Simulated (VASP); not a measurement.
# MgSe: single point with PBE

Crystal: MgSe.

```
Mg Se
1.0
     2.42947    1.40265    4.01298
    -2.42947    1.40265    4.01298
     0.00000   -2.80531    4.01298
Mg Se
2 2
Cartesian
  0.0000 0.0000 3.0020
  0.0000 0.0000 9.0369
  0.0000 0.0000 6.0195
  0.0000 0.0000 0.0000
```

| Quantity | Value |
| --- | --- |
| Program | VASP 6.6.1 |
| Task | single point |
| Functional | PBE |
| Potentials or basis | VASP PAW PBE potentials, release 64 (Mg, Se) |
| Cutoff | 600 eV |
| k mesh | 4 × 4 × 4 |
| Occupations | gaussian, width 0.15 eV |
| Spin | no spin polarisation |
| Dipole correction | no |
| Further INCAR settings | ALGO = Normal; EDIFF = 1e-06; NBANDS = 16 |

* Pressure: -0.2 GPa
* Largest force: 0.016 eV/Å
* Band gap on the k mesh: zero (band 8 reaches 4.37 eV, above the bottom of band 9 at 4.31 eV)

Forces in eV/Å, atoms in the order of the input:
```
Mg   0.000  0.000  0.016
Mg   0.000  0.000 -0.016
Se   0.000  0.000  0.000
Se   0.000  0.000  0.000
```

Stress tensor (GPa, compression positive):
```
-0.32  0.00  0.00
 0.00 -0.32  0.00
 0.00  0.00 -0.01
```

Levels at points of the mesh, in eV from the Fermi level:
| k point | band 6 | band 7 | band 8 | band 9 | band 10 | band 11 |
| --- | --- | --- | --- | --- | --- | --- |
| (0.00, 0.00, 0.00) | -1.21 | -1.21 | -1.13 | -0.08 | 1.29 | 1.38 |
| (0.50, 0.00, 0.00) | -3.00 | -2.99 | -2.98 | 3.40 | 3.40 | 4.72 |
| (0.50, 0.50, 0.00) | -0.77 | -0.40 | -0.35 | 0.38 | 3.06 | 5.47 |
| (0.50, 0.50, 0.50) | -2.98 | -2.97 | -2.97 | 3.38 | 3.39 | 4.71 |

Run time: 24 s on 1 thread of Intel(R) Xeon(R) Platinum 8375C CPU @ 2.90GHz (Ice Lake) (shared host), peak memory 0.24 GiB.

Caveat: the k points lie up to 0.40 Å⁻¹ apart.
